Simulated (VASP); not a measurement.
# CdIn2O4 (Fd-3m) in VASP: notebook

The runs below take CdIn2O4 through relaxation of cell and atoms, single point, with r2SCAN, PBE, LDA.

Program: VASP 6.6.1. These are calculated values, not measurements. Logs are shortened: lines on timing, memory, paths and dates and some standing lists are left out, and cuts for length are marked.

### Step 1. The cell of the first run

The structure is cubic, space group Fd-3m (No. 227). The conventional cell has a = 9.315 Å, b = 9.315 Å, c = 9.315 Å, α = 90.00°, β = 90.00°, γ = 90.00°. Within 2.9 Å of Cd (site symmetry -43m) lie 4 O at 2.23 Å. Within 2.9 Å of In (site symmetry -3m) lie 6 O at 2.21 Å. O (site symmetry 3m) has 3 In at 2.21 Å and 1 Cd at 2.23 Å and 3 O at 2.95 Å within 3.0 Å.

### Step 2. Relaxation of cell and atoms, r2SCAN

POSCAR reads:

```
CdIn2O4
1.0
    0.0000000000      4.6574765167      4.6574765167
    4.6574765167      0.0000000000      4.6574765167
    4.6574765167      4.6574765167      0.0000000000
Cd In O
2 4 8
Direct
    0.0000000000      0.0000000000      0.0000000000
    0.2500000000      0.2500000000      0.2500000000
    0.6250000000      0.6250000000      0.6250000000
    0.1250000000      0.6250000000      0.6250000000
    0.6250000000      0.6250000000      0.1250000000
    0.6250000000      0.1250000000      0.6250000000
    0.8619754911      0.8619754911      0.8619754911
    0.8359264733      0.3880245089      0.3880245089
    0.8619754911      0.8619754911      0.4140735267
    0.3880245089      0.8359264733      0.3880245089
    0.4140735267      0.8619754911      0.8619754911
    0.3880245089      0.3880245089      0.3880245089
    0.8619754911      0.4140735267      0.8619754911
    0.3880245089      0.3880245089      0.8359264733
```

INCAR.step1 reads:

```
  PREC = Accurate
  ENCUT = 660
  ISMEAR = -1
  SIGMA = 0.02
  LREAL = F
  LASPH = T
  NELM = 120
  GGA = PE
  ALGO = Normal
  EDIFF = 1E-5
  LWAVE = T
  LCHARG = F
  GGA_COMPAT = F
  IBRION = 2
  ISIF = 3
  EDIFFG = -0.005
  NELMIN = 4
  NSW = 100
  KPAR = 4
```

INCAR.step2 reads:

```
  PREC = Accurate
  ENCUT = 660
  EDIFF = 1E-7
  ISMEAR = -1
  SIGMA = 0.02
  LREAL = F
  LASPH = T
  NELM = 120
  ALGO = Normal
  ISIF = 3
  LWAVE = F
  LCHARG = F
  METAGGA = R2SCAN
  LMIXTAU = T
  IBRION = 2
  NSW = 80
  EDIFFG = -0.005
  ISTART = 1
  GGA_COMPAT = F
  NELMIN = 4
  KPAR = 4
```

KPOINTS reads:

```
regular mesh
0
Gamma
  4 4 4
```

Potentials or basis: VASP PAW PBE potentials, release 64 (Cd, In_d, O).

Launch:

```bash
$ cat potpaw_PBE.64/Cd/POTCAR potpaw_PBE.64/In_d/POTCAR potpaw_PBE.64/O/POTCAR > POTCAR
$ cp INCAR.step1 INCAR
$ mpirun -np 4 vasp_std > vasp.out
$ cp INCAR.step2 INCAR
$ mpirun -np 4 vasp_std > vasp.out
```

OUTCAR:

```text
PREC = Accurate
   ENCUT = 660
   EDIFF = 1E-7
   ISMEAR = -1
   LREAL = F
   LASPH = T
   NELM = 120
   ISIF = 3
   METAGGA = R2SCAN
   IBRION = 2
   NSW = 80
   EDIFFG = -0.005
   ISTART = 1
   NELMIN = 4

 ion  position               nearest neighbor table
   1  0.000  0.000  0.000-   9 2.23  11 2.23  13 2.23   7 2.23   5 3.86   6 3.86   4 3.86   4 3.86
                             6 3.86   3 3.86   5 3.86   6 3.86   3 3.86   4 3.86   5 3.86   3 3.86
   2  0.250  0.250  0.250-   8 2.23  10 2.23  14 2.23  12 2.23   5 3.86   6 3.86   4 3.86   3 3.86
                             4 3.86   6 3.86   3 3.86   4 3.86   5 3.86   3 3.86   5 3.86   6 3.86
   3  0.625  0.625  0.625-   8 2.21  10 2.21  11 2.21  13 2.21   9 2.21  14 2.21   4 3.29   5 3.29
                             6 3.29   5 3.29   6 3.29   4 3.29   1 3.86   2 3.86   1 3.86   2 3.86
   4  0.125  0.625  0.625-   7 2.21  12 2.21   9 2.21  14 2.21  13 2.21  10 2.21   3 3.29   5 3.29
                             6 3.29   3 3.29   5 3.29   6 3.29   1 3.86   2 3.86   2 3.86   1 3.86
   5  0.625  0.625  0.125-   7 2.21  12 2.21  10 2.21  11 2.21   8 2.21  13 2.21   3 3.29   3 3.29
                             4 3.29   6 3.29   6 3.29   4 3.29   1 3.86   2 3.86   1 3.86   2 3.86
   6  0.625  0.125  0.625-   7 2.21  12 2.21   9 2.21  14 2.21   8 2.21  11 2.21   3 3.29   5 3.29
                             3 3.29   4 3.29   5 3.29   4 3.29   1 3.86   2 3.86   1 3.86   2 3.86
   7  0.862  0.862  0.862-   4 2.21   5 2.21   6 2.21   1 2.23
   8  0.836  0.388  0.388-   3 2.21   5 2.21   6 2.21   2 2.23
   9  0.862  0.862  0.414-   3 2.21   4 2.21   6 2.21   1 2.23
  10  0.388  0.836  0.388-   3 2.21   5 2.21   4 2.21   2 2.23
  11  0.414  0.862  0.862-   3 2.21   5 2.21   6 2.21   1 2.23
  12  0.388  0.388  0.388-   4 2.21   5 2.21   6 2.21   2 2.23
  13  0.862  0.414  0.862-   3 2.21   5 2.21   4 2.21   1 2.23
  14  0.388  0.388  0.836-   3 2.21   4 2.21   6 2.21   2 2.23

  LATTYP: Found a face centered cubic cell.
 ALAT       =     9.3149530334

  Lattice vectors:

 A1 = (   0.0000000000,   4.6574765167,   4.6574765167)
 A2 = (   4.6574765167,   0.0000000000,   4.6574765167)
 A3 = (   4.6574765167,   4.6574765167,   0.0000000000)

Analysis of symmetry for initial positions (statically):
=====================================================================
 Subroutine PRICEL returns:
 Original cell was already a primitive cell.

 Routine SETGRP: Setting up the symmetry group for a
 face centered cubic supercell.

 Subroutine GETGRP returns: Found 48 space group operations
 (whereof 24 operations were pure point group operations)
 out of a pool of 48 trial point group operations.

The static configuration has the point symmetry T_d .
 The point group associated with its full space group is O_h .

Analysis of symmetry for dynamics (positions and initial velocities):
=====================================================================
 Subroutine PRICEL returns:
 Original cell was already a primitive cell.

 Routine SETGRP: Setting up the symmetry group for a
 face centered cubic supercell.

 Subroutine GETGRP returns: Found 48 space group operations
 (whereof 24 operations were pure point group operations)
 out of a pool of 48 trial point group operations.

The dynamic configuration has the point symmetry T_d .
 The point group associated with its full space group is O_h .

 Subroutine INISYM returns: Found 48 space group operations
 (whereof 24 operations are pure point group operations),
 and found     1 'primitive' translations

----------------------------------------------------------------------------------------

                                     Primitive cell

  volume of cell :     202.0608

  direct lattice vectors                    reciprocal lattice vectors
     0.000000000  4.657476517  4.657476517    -0.107354272  0.107354272  0.107354272
     4.657476517  0.000000000  4.657476517     0.107354272 -0.107354272  0.107354272
     4.657476517  4.657476517  0.000000000     0.107354272  0.107354272 -0.107354272

  length of vectors
     6.586666456  6.586666456  6.586666456     0.185943053  0.185943053  0.185943053

  position of ions in fractional coordinates (direct lattice)
     0.000000000  0.000000000  0.000000000
     0.250000000  0.250000000  0.250000000
     0.625000000  0.625000000  0.625000000
     0.125000000  0.625000000  0.625000000
     0.625000000  0.625000000  0.125000000
     0.625000000  0.125000000  0.625000000
     0.861975491  0.861975491  0.861975491
     0.835926473  0.388024509  0.388024509
     0.861975491  0.861975491  0.414073527
     0.388024509  0.835926473  0.388024509
     0.414073527  0.861975491  0.861975491
     0.388024509  0.388024509  0.388024509
     0.861975491  0.414073527  0.861975491
     0.388024509  0.388024509  0.835926473

  ion indices of the primitive-cell ions
   primitive index   ion index
                 1           1
                 2           2
                 3           3
                 4           4
                 5           5
                 6           6
                 7           7
                 8           8
                 9           9
                10          10
                11          11
                12          12
                13          13
                14          14

----------------------------------------------------------------------------------------

 KPOINTS: regular mesh

Automatic generation of k-mesh.
 Grid dimensions read from file:
 generate k-points for:    4    4    4

 Generating k-lattice:

  Cartesian coordinates                     Fractional coordinates (reciprocal lattice)
    -0.026838568  0.026838568  0.026838568     0.250000000  0.000000000  0.000000000
     0.026838568 -0.026838568  0.026838568     0.000000000  0.250000000  0.000000000
     0.026838568  0.026838568 -0.026838568     0.000000000  0.000000000  0.250000000

  Length of vectors
     0.046485763  0.046485763  0.046485763

  Shift w.r.t. Gamma in fractional coordinates (k-lattice)
     0.000000000  0.000000000  0.000000000

 Subroutine IBZKPT returns following result:
 ===========================================

 Found      8 irreducible k-points:

 Following reciprocal coordinates:
            Coordinates               Weight
  0.000000  0.000000  0.000000      1.000000
  0.250000  0.000000  0.000000      8.000000
  0.500000  0.000000  0.000000      4.000000
  0.250000  0.250000  0.000000      6.000000
  0.500000  0.250000  0.000000     24.000000
 -0.250000  0.250000  0.000000     12.000000
  0.500000  0.500000  0.000000      3.000000
 -0.250000  0.500000  0.250000      6.000000
   k-points           NKPTS =      8   k-points in BZ     NKDIM =      8   number of bands    NBANDS=     74
   number of dos      NEDOS =    301   number of ions     NIONS =     14
   total plane-waves  NPLWV = 175616
   dimension x,y,z NGX =    56 NGY =   56 NGZ =   56
   dimension x,y,z NGXF=   112 NGYF=  112 NGZF=  112
   ions per type =               2   4   8
   NGX,Y,Z   is equivalent  to a cutoff of  14.13, 14.13, 14.13 a.u.
   NGXF,Y,Z  is equivalent  to a cutoff of  28.27, 28.27, 28.27 a.u.
 SYSTEM =  unknown system
   PREC   = accura    normal or accurate (medium, high low for compatibility)
   ISTART =      1    job   : 0-new  1-cont  2-samecut
   ICHARG =      0    charge: 1-file 2-atom 10-const
   ISPIN  =      1    spin polarized calculation?
   LNONCOLLINEAR =      F non collinear calculations
   LSORBIT =      F    spin-orbit coupling
   LASPH  =      T    aspherical Exc in radial PAW
   ENCUT  =  660.0 eV  48.51 Ry    6.96 a.u.  13.80 13.80 13.80*2*pi/ulx,y,z
   NELM   =    120;   NELMIN=  4; NELMDL=  0     # of ELM steps
   EDIFF  = 0.1E-06   stopping-criterion for ELM
   LREAL  =      F    real-space projection
   EDIFFG = -.5E-02   stopping-criterion for IOM
   NSW    =     80    number of steps for IOM
   IBRION =      2    ionic relax: 0-MD 1-quasi-New 2-CG
   NFREE  =      1    steps in history (QN), initial steepest desc. (CG)
   ISIF   =      3    stress and relaxation
   ISYM   =      2    0-nonsym 1-usesym 2-fastsym
   POTIM  = 0.5000    time-step for ionic-motion
   TEBEG  =    0.0;   TEEND  =   0.0 temperature during run
   PSTRESS=    0.0 pullay stress
   NELECT =     124.0000    total number of electrons
   NUPDOWN=      -1.0000    fix difference up-down
   EMIN   =  10.00;   EMAX   =-10.00  energy-range for DOS
   EFERMI =   0.00;   METHOD = LEGACY
   ISMEAR =    -1;   SIGMA  =   0.02  broadening in eV -4-tet -1-fermi 0-gaus
   EFERMI_NEDOS =   21; number of points for ismear=-14 and -15
   IALGO  =     38    algorithm
   IMIX   =      4    mixing-type and parameters
     AMIX     =   0.40;   BMIX     =  1.00
     AMIX_MAG =   1.60;   BMIX_MAG =  1.00
  volume/ion in A,a.u.               =      14.43        97.40
  Fermi-wavevector in a.u.,A,eV,Ry     =   1.391195  2.628978 26.333041  1.935424
  Thomas-Fermi vector in A             =   2.515058
   LORBIT       =      0    0 simple, 1 ext, 2 COOP (PROOUT), +10 PAW based schemes
   METAGGA = R2SCAN    functional components
   LHFCALC =     F    Hartree Fock is set to
   AEXX    =    0.0000 exact exchange contribution
   IVDW    =     0    specifies the selected vdW correction
   LEPSILON=     F    determine dielectric tensor
   LRPA    =     F    only Hartree local field effects (RPA)
 conjugate gradient relaxation of ions
 non-spin polarized calculation
  energy-cutoff  :      660.00
  volume of cell :      202.06
 maximum number of plane-waves:      7799
   NGX = 27   NGY = 27   NGZ = 27

--------------------------------------- Ionic step        1  -------------------------------------------

 number of electron     124.0000010 magnetization

 Free energy of the ion-electron system (eV)
  ---------------------------------------------------
  ext. energy  EPLUGINS =         0.00000000
  ---------------------------------------------------
  free energy    TOTEN  =      -201.99516171 eV

  energy without entropy =     -201.99516171  energy(sigma->0) =     -201.99516171

------------------------ aborting loop because EDIFF is reached ----------------------------------------

  FORCE on cell =-STRESS in cart. coord.  units (eV):
  Direction    XX          YY          ZZ          XY          YZ          ZX
  --------------------------------------------------------------------------------------
  -------------------------------------------------------------------------------------
  Total       -5.6158783     -5.6158783     -5.6158783      0.0000000     -0.0000000     -0.0000000
  in kB      -44.5293398    -44.5293398    -44.5293398      0.0000000     -0.0000000     -0.0000000
  external PRESSURE =     -44.5293398 kB  Pullay stress =       0.0000000 kB
[... 273 lines left out ...]
  energy  without entropy=     -202.0841407666  energy(sigma->0) =     -202.08414077

--------------------------------------- Ionic step        7  -------------------------------------------

 number of electron     123.9999974 magnetization

 Free energy of the ion-electron system (eV)
  ---------------------------------------------------
  ext. energy  EPLUGINS =         0.00000000
  ---------------------------------------------------
  free energy    TOTEN  =      -202.08415900 eV

  energy without entropy =     -202.08415900  energy(sigma->0) =     -202.08415900

 E-fermi :   3.5496     XC(G=0): -11.3806

 val. band max:        3.0756556012   @ k =   0.5000   0.0000   0.0000
 cond. band min:       4.6167273177   @ k =   0.0000   0.0000   0.0000
 fundamental gap:      1.5410717165
 Fermi energy:         3.5495900532

 k-point     1 :       0.0000    0.0000    0.0000
  band No.  band energies     occupation
      1     -15.1988      2.00000
      2     -14.6174      2.00000
      3     -14.6174      2.00000
      4     -14.6174      2.00000
      5     -14.3701      2.00000
      6     -14.1368      2.00000
[... 646 lines left out ...]
  FREE ENERGIE OF THE ION-ELECTRON SYSTEM (eV)
  ---------------------------------------------------
  free  energy   TOTEN  =      -202.0841589976 eV

  energy  without entropy=     -202.0841589976  energy(sigma->0) =     -202.08415900

 reached required accuracy - stopping structural energy minimisation
```

Run time: 18 min. Hardware: 4 MPI ranks of Intel Xeon Platinum 8488C (Sapphire Rapids), shared host; peak memory 0.61 GiB.

Results:

* Free energy: -202.0842 eV
* Relaxed volume: 14.00 Å³/atom
* Relaxed cell: a = 6.520 Å, b = 6.520 Å, c = 6.520 Å, α = 60.00°, β = 60.00°, γ = 60.00°
* Space group after relaxing (to 0.1 Å): Fd-3m (No. 227)
* Energy gained by relaxing: 6.4 meV/atom
* Ionic steps: 7
* Pressure after relaxing: 0.0 GPa
* Band gap on the k mesh: 1.54 eV (least direct gap 1.61 eV)

The path:
```csv
step,energy change (eV),largest force (eV/Å),pressure (GPa),volume (Å³)
1,0.0000,0.2017,-4.45,202.06
2,-0.0008,0.2795,4.90,190.56
3,-0.0888,0.0268,-0.05,196.16
4,-0.0888,0.0317,0.04,196.04
5,-0.0890,0.0001,-0.07,196.13
6,-0.0890,0.0034,-0.06,196.12
7,-0.0890,0.0009,0.02,196.00
```

Final structure:
```
Cd In O
1.0
     0.00000    4.61047    4.61047
     4.61047    0.00000    4.61047
     4.61047    4.61047    0.00000
Cd In O
2 4 8
Direct
  0.00000 0.00000 0.00000
  0.25000 0.25000 0.25000
  0.62500 0.62500 0.62500
  0.12500 0.62500 0.62500
  0.62500 0.62500 0.12500
  0.62500 0.12500 0.62500
  0.86177 0.86177 0.86177
  0.83530 0.38823 0.38823
  0.86177 0.86177 0.41470
  0.38823 0.83530 0.38823
  0.41470 0.86177 0.86177
  0.38823 0.38823 0.38823
  0.86177 0.41470 0.86177
  0.38823 0.38823 0.83530
```

Caveat: the PAW data sets were made with another functional, which shifts forces and pressure a little; spin-orbit coupling is left out, which moves the levels of the heavy elements.

(Part 1 of 2 ends here.)
